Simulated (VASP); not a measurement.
# SrMn2As2 (P-3m1) in VASP: single point with LDA

Aim: the single point of SrMn2As2 with LDA.

Program: VASP 6.6.1. These are calculated values, not measurements. Logs are shortened: lines on timing, memory, paths and dates and some standing lists are left out, and cuts for length are marked.

## Step 1: The cell of the first run

It takes space group P-3m1 (No. 164, trigonal). The conventional cell has a = 3.865 Å, b = 3.865 Å, c = 7.188 Å, α = 90.00°, β = 90.00°, γ = 120.00°. Within 4.0 Å of Sr (site symmetry -3m) lie 6 As at 3.03 Å and 6 Mn at 3.60 Å and 6 Sr at 3.86 Å. Mn (site symmetry 3m) has 4 As at 2.31 to 2.36 Å and 3 Mn at 2.71 Å within 3.1 Å. As (site symmetry 3m) has 4 Mn at 2.31 to 2.36 Å and 3 Sr at 3.03 Å within 3.1 Å.

## Step 2: Single point, LDA

File INCAR:

```
ALGO = Fast
EDIFF = 1E-6
ENCUT = 520
ISIF = 2
ISMEAR = 0
LASPH = T
LCHARG = F
LREAL = F
LWAVE = F
NBANDS = 31
NELM = 60
PREC = Accurate
SIGMA = 0.05
```

File KPOINTS:

```
k-points
0
Gamma
  12 12 6
```

File POSCAR:

```
SrMn2As2
1.0
    3.8647221419      0.0000000000      0.0000000000
   -1.9323610710      3.3469475534      0.0000000000
    0.0000000000      0.0000000000      7.1882659168
Sr Mn As
1 2 2
Direct
    0.0000000000      0.0000000000      0.0000000000
    0.6666666667      0.3333333333      0.3928715265
    0.3333333333      0.6666666667      0.6071284735
    0.6666666667      0.3333333333      0.7147113051
    0.3333333333      0.6666666667      0.2852886949
```

Potentials or basis: VASP PAW LDA potentials, release 64 (Sr_sv, Mn_pv, As).

On the command line:

```console
$ cat potpaw_LDA.64/Sr_sv/POTCAR potpaw_LDA.64/Mn_pv/POTCAR potpaw_LDA.64/As/POTCAR > POTCAR
$ mpirun -np 1 vasp_std > vasp.out
```

OUTCAR:

```text
EDIFF = 1E-6
   ENCUT = 520
   ISIF = 2
   ISMEAR = 0
   LASPH = T
   LREAL = F
   NELM = 60
   PREC = Accurate

 ion  position               nearest neighbor table
   1  0.000  0.000  0.000-   4 3.03   5 3.03   5 3.03   4 3.03   4 3.03   5 3.03   2 3.60   3 3.60
                             3 3.60   2 3.60   3 3.60   2 3.60
   2  0.667  0.333  0.393-   4 2.31   5 2.36   5 2.36   5 2.36   3 2.71   3 2.71   3 2.71   1 3.60
                             1 3.60   1 3.60
   3  0.333  0.667  0.607-   5 2.31   4 2.36   4 2.36   4 2.36   2 2.71   2 2.71   2 2.71   1 3.60
                             1 3.60   1 3.60
   4  0.667  0.333  0.715-   2 2.31   3 2.36   3 2.36   3 2.36   1 3.03   1 3.03   1 3.03
   5  0.333  0.667  0.285-   3 2.31   2 2.36   2 2.36   2 2.36   1 3.03   1 3.03   1 3.03

  LATTYP: Found a hexagonal cell.
 ALAT       =     3.8647221419
 C/A-ratio  =     1.8599696570

  Lattice vectors:

 A1 = (   3.8647221419,   0.0000000000,   0.0000000000)
 A2 = (  -1.9323610710,   3.3469475534,   0.0000000000)
 A3 = (   0.0000000000,   0.0000000000,   7.1882659168)

Analysis of symmetry for initial positions (statically):
=====================================================================
 Subroutine PRICEL returns:
 Original cell was already a primitive cell.

 Routine SETGRP: Setting up the symmetry group for a
 hexagonal supercell.

 Subroutine GETGRP returns: Found 12 space group operations
 (whereof 12 operations were pure point group operations)
 out of a pool of 24 trial point group operations.

The static configuration has the point symmetry D_3d.

Analysis of symmetry for dynamics (positions and initial velocities):
=====================================================================
 Subroutine PRICEL returns:
 Original cell was already a primitive cell.

 Routine SETGRP: Setting up the symmetry group for a
 hexagonal supercell.

 Subroutine GETGRP returns: Found 12 space group operations
 (whereof 12 operations were pure point group operations)
 out of a pool of 24 trial point group operations.

The dynamic configuration has the point symmetry D_3d.

 Subroutine INISYM returns: Found 12 space group operations
 (whereof 12 operations are pure point group operations),
 and found     1 'primitive' translations

----------------------------------------------------------------------------------------

                                     Primitive cell

  volume of cell :      92.9804

  direct lattice vectors                    reciprocal lattice vectors
     3.864722142  0.000000000  0.000000000     0.258750814  0.149389852  0.000000000
    -1.932361071  3.346947553  0.000000000     0.000000000  0.298779704  0.000000000
     0.000000000  0.000000000  7.188265917     0.000000000  0.000000000  0.139115610

  length of vectors
     3.864722142  3.864722142  7.188265917     0.298779704  0.298779704  0.139115610

  position of ions in fractional coordinates (direct lattice)
     0.000000000  0.000000000  0.000000000
     0.666666667  0.333333333  0.392871527
     0.333333333  0.666666667  0.607128473
     0.666666667  0.333333333  0.714711305
     0.333333333  0.666666667  0.285288695

  ion indices of the primitive-cell ions
   primitive index   ion index
                 1           1
                 2           2
                 3           3
                 4           4
                 5           5

----------------------------------------------------------------------------------------

 KPOINTS: k-points

Automatic generation of k-mesh.
 Grid dimensions read from file:
 generate k-points for:   12   12    6

 Generating k-lattice:

  Cartesian coordinates                     Fractional coordinates (reciprocal lattice)
     0.021562568  0.012449154  0.000000000     0.083333333  0.000000000  0.000000000
     0.000000000  0.024898309  0.000000000     0.000000000  0.083333333  0.000000000
     0.000000000  0.000000000  0.023185935     0.000000000  0.000000000  0.166666667

  Length of vectors
     0.024898309  0.024898309  0.023185935

  Shift w.r.t. Gamma in fractional coordinates (k-lattice)
     0.000000000  0.000000000  0.000000000

 Subroutine IBZKPT returns following result:
 ===========================================

 Found    100 irreducible k-points:

 Following reciprocal coordinates:
            Coordinates               Weight
  0.000000  0.000000  0.000000      1.000000
  0.083333  0.000000  0.000000      6.000000
  0.166667  0.000000  0.000000      6.000000
  0.250000  0.000000  0.000000      6.000000
  0.333333 -0.000000  0.000000      6.000000
  0.416667 -0.000000  0.000000      6.000000
[... 16 lines left out ...]
  0.166667  0.000000  0.166667      6.000000
  0.000000  0.166667  0.166667      6.000000
 [... further k-points ...]
   k-points           NKPTS =    100   k-points in BZ     NKDIM =    100   number of bands    NBANDS=     31
   number of dos      NEDOS =    301   number of ions     NIONS =      5
   total plane-waves  NPLWV =  48600
   dimension x,y,z NGX =    30 NGY =   30 NGZ =   54
   dimension x,y,z NGXF=    60 NGYF=   60 NGZF=  108
   ions per type =               1   2   2
   NGX,Y,Z   is equivalent  to a cutoff of  12.90, 12.90, 12.49 a.u.
   NGXF,Y,Z  is equivalent  to a cutoff of  25.81, 25.81, 24.98 a.u.
 SYSTEM =  unknown system
   PREC   = accura    normal or accurate (medium, high low for compatibility)
   ISTART =      0    job   : 0-new  1-cont  2-samecut
   ICHARG =      2    charge: 1-file 2-atom 10-const
   ISPIN  =      1    spin polarized calculation?
   LNONCOLLINEAR =      F non collinear calculations
   LSORBIT =      F    spin-orbit coupling
   LASPH  =      T    aspherical Exc in radial PAW
   ENCUT  =  520.0 eV  38.22 Ry    6.18 a.u.   7.19  7.19 13.37*2*pi/ulx,y,z
   NELM   =     60;   NELMIN=  2; NELMDL= -5     # of ELM steps
   EDIFF  = 0.1E-05   stopping-criterion for ELM
   LREAL  =      F    real-space projection
   EDIFFG = 0.1E-04   stopping-criterion for IOM
   NSW    =      0    number of steps for IOM
   IBRION =     -1    ionic relax: 0-MD 1-quasi-New 2-CG
   NFREE  =      0    steps in history (QN), initial steepest desc. (CG)
   ISIF   =      2    stress and relaxation
   ISYM   =      2    0-nonsym 1-usesym 2-fastsym
   POTIM  = 0.5000    time-step for ionic-motion
   TEBEG  =    0.0;   TEEND  =   0.0 temperature during run
   PSTRESS=    0.0 pullay stress
   NELECT =      46.0000    total number of electrons
   NUPDOWN=      -1.0000    fix difference up-down
   EMIN   =  10.00;   EMAX   =-10.00  energy-range for DOS
   EFERMI =   0.00;   METHOD = LEGACY
   ISMEAR =     0;   SIGMA  =   0.05  broadening in eV -4-tet -1-fermi 0-gaus
   EFERMI_NEDOS =   21; number of points for ismear=-14 and -15
   IALGO  =     68    algorithm
   IMIX   =      4    mixing-type and parameters
     AMIX     =   0.40;   BMIX     =  1.00
     AMIX_MAG =   1.60;   BMIX_MAG =  1.00
  volume/ion in A,a.u.               =      18.60       125.49
  Fermi-wavevector in a.u.,A,eV,Ry     =   1.294783  2.446785 22.809666  1.676463
  Thomas-Fermi vector in A             =   2.426344
   LORBIT       =      0    0 simple, 1 ext, 2 COOP (PROOUT), +10 PAW based schemes
   GGA     = CA    functional components
   LHFCALC =     F    Hartree Fock is set to
   AEXX    =    0.0000 exact exchange contribution
   IVDW    =     0    specifies the selected vdW correction
   LEPSILON=     F    determine dielectric tensor
   LRPA    =     F    only Hartree local field effects (RPA)
 non-spin polarized calculation
 RMM-DIIS sequential band-by-band and
 Gauss-broadening in eV      SIGMA  =   0.05
  energy-cutoff  :      520.00
  volume of cell :       92.98
 maximum number of plane-waves:      2540
 NGX is ok and might be reduce to    30
   NGX = 15   NGY = 15   NGZ = 27

 number of electron      46.0000001 magnetization

 Free energy of the ion-electron system (eV)
  ---------------------------------------------------
  ext. energy  EPLUGINS =         0.00000000
  ---------------------------------------------------
  free energy    TOTEN  =       -34.57667132 eV

  energy without entropy =      -34.56562993  energy(sigma->0) =      -34.57115063

 E-fermi :   5.7400     XC(G=0): -11.0322

 val. band max:        5.7353471077   @ k =   0.1667   0.0833   0.1667
 cond. band min:       5.7415460457   @ k =  -0.0833   0.5000   0.3333
 fundamental gap:      0.0061989381
 Fermi energy:         5.7399982076

 k-point     1 :       0.0000    0.0000    0.0000
  band No.  band energies     occupation
      1     -41.6159      2.00000
      2     -41.6159      2.00000
      3     -41.5423      2.00000
      4     -41.5423      2.00000
      5     -41.4592      2.00000
      6     -41.3954      2.00000
[... 23 lines left out ...]
     30       9.3787      0.00000
     31       9.8603      0.00000

 k-point     2 :       0.0833    0.0000    0.0000
  band No.  band energies     occupation
      1     -41.6166      2.00000
      2     -41.6162      2.00000
      3     -41.5453      2.00000
      4     -41.5418      2.00000
      5     -41.4564      2.00000
      6     -41.3956      2.00000
[... 23 lines left out ...]
     30       9.6752      0.00000
     31      10.1336      0.00000

 k-point     3 :       0.1667    0.0000    0.0000
  band No.  band energies     occupation
      1     -41.6185      2.00000
      2     -41.6169      2.00000
      3     -41.5530      2.00000
      4     -41.5404      2.00000
      5     -41.4494      2.00000
      6     -41.3962      2.00000
[... 23 lines left out ...]
     30       9.5312      0.00000
     31      10.5220      0.00000

 k-point     4 :       0.2500    0.0000    0.0000
  band No.  band energies     occupation
      1     -41.6211      2.00000
      2     -41.6177      2.00000
      3     -41.5627      2.00000
      4     -41.5386      2.00000
      5     -41.4404      2.00000
      6     -41.3975      2.00000
[... 23 lines left out ...]
     30       9.4515      0.00000
     31      10.5899      0.00000

 k-point     5 :       0.3333   -0.0000    0.0000
  band No.  band energies     occupation
      1     -41.6235      2.00000
      2     -41.6181      2.00000
      3     -41.5718      2.00000
      4     -41.5370      2.00000
      5     -41.4315      2.00000
      6     -41.3997      2.00000
[... 23 lines left out ...]
     30       9.6814      0.00000
     31      11.2703      0.00000
[... 542 lines left out ...]
     30       9.7771      0.00000
     31      10.1700      0.00000

 k-point    22 :       0.0000    0.0833    0.1667
  band No.  band energies     occupation
      1     -41.6166      2.00000
      2     -41.6162      2.00000
      3     -41.5453      2.00000
      4     -41.5418      2.00000
      5     -41.4564      2.00000
      6     -41.3956      2.00000
[... 23 lines left out ...]
     30       9.6203      0.00000
     31      10.1309      0.00000

 k-point    23 :       0.1667    0.0000    0.1667
  band No.  band energies     occupation
      1     -41.6185      2.00000
      2     -41.6169      2.00000
      3     -41.5531      2.00000
      4     -41.5404      2.00000
      5     -41.4494      2.00000
      6     -41.3962      2.00000
[... 23 lines left out ...]
     30       9.5959      0.00000
     31      10.3488      0.00000

 k-point    24 :       0.0000    0.1667    0.1667
  band No.  band energies     occupation
      1     -41.6185      2.00000
      2     -41.6169      2.00000
      3     -41.5531      2.00000
      4     -41.5404      2.00000
      5     -41.4494      2.00000
      6     -41.3962      2.00000
[... 23 lines left out ...]
     30       9.5451      0.00000
     31      10.3089      0.00000

 [... further k-points ...]

------------------------ aborting loop because EDIFF is reached ----------------------------------------

  FORCE on cell =-STRESS in cart. coord.  units (eV):
  Direction    XX          YY          ZZ          XY          YZ          ZX
  --------------------------------------------------------------------------------------
  -------------------------------------------------------------------------------------
  Total       -1.4501500     -1.4501500     -2.8445438      0.0000000      0.0000000     -0.0000000
  in kB      -24.9880401    -24.9880401    -49.0153247      0.0000000      0.0000000     -0.0000000
  external PRESSURE =     -32.9971350 kB  Pullay stress =       0.0000000 kB

 VOLUME and BASIS-vectors are now :
 -----------------------------------------------------------------------------
  energy-cutoff  :      520.00
  volume of cell :       92.98
      direct lattice vectors                 reciprocal lattice vectors
     3.864722142  0.000000000  0.000000000     0.258750814  0.149389852  0.000000000
    -1.932361071  3.346947553  0.000000000     0.000000000  0.298779704  0.000000000
     0.000000000  0.000000000  7.188265917     0.000000000  0.000000000  0.139115610

 POSITION                                       TOTAL-FORCE (eV/Angst)
 -----------------------------------------------------------------------------------
      0.00000      0.00000      0.00000        -0.000000      0.000000      0.000000
      1.93236      1.11565      2.82407        -0.000000      0.000000      0.634859
     -0.00000      2.23130      4.36420         0.000000     -0.000000     -0.634859
      1.93236      1.11565      5.13753         0.000000      0.000000     -0.625717
     -0.00000      2.23130      2.05073        -0.000000     -0.000000      0.625717
 -----------------------------------------------------------------------------------
    total drift:                                0.000000     -0.000000      0.000000

  FREE ENERGIE OF THE ION-ELECTRON SYSTEM (eV)
  ---------------------------------------------------
  free  energy   TOTEN  =       -34.5766713229 eV

  energy  without entropy=      -34.5656299312  energy(sigma->0) =      -34.57115063
```

Wall time 3.3 min (1 thread of Intel Xeon 6975P-C (Granite Rapids), shared host); peak memory 0.39 GiB.

Results:

* Free energy: -34.5767 eV
* Pressure: -3.3 GPa
* Largest force: 0.635 eV/Å
* Band gap on the k mesh: zero (bands 23 and 24 overlap by 0.37 eV)

Forces in eV/Å, atoms in the order of the input:
```
Sr   0.000  0.000  0.000
Mn   0.000  0.000  0.635
Mn   0.000  0.000 -0.635
As   0.000  0.000 -0.626
As   0.000  0.000  0.626
```

Stress tensor (GPa, compression positive):
```
-2.50  0.00  0.00
 0.00 -2.50  0.00
 0.00  0.00 -4.90
```

Levels at points of the mesh, in eV from the Fermi level:
```csv
k point,band 19,band 20,band 21,band 22,band 23,band 24,band 25,band 26,band 27,band 28
"(0.00, 0.00, 0.00)",-1.08,-1.08,-0.04,0.19,0.19,1.36,1.84,1.84,2.72,3.25
"(0.50, 0.00, 0.00)",-1.48,-1.36,-0.92,-0.37,-0.28,0.01,0.11,0.23,0.84,2.09
"(0.00, 0.00, 0.50)",-0.97,-0.97,-0.06,0.09,0.09,0.46,1.81,1.81,2.74,2.74
"(0.50, 0.00, 0.50)",-1.43,-1.15,-0.91,-0.81,-0.13,0.11,0.19,0.33,1.35,2.34
```

Caveat: the cell stands under tension; the run has no spin polarisation. Spin polarisation is off, so any magnetic state and its effect on volume and gap are missing.
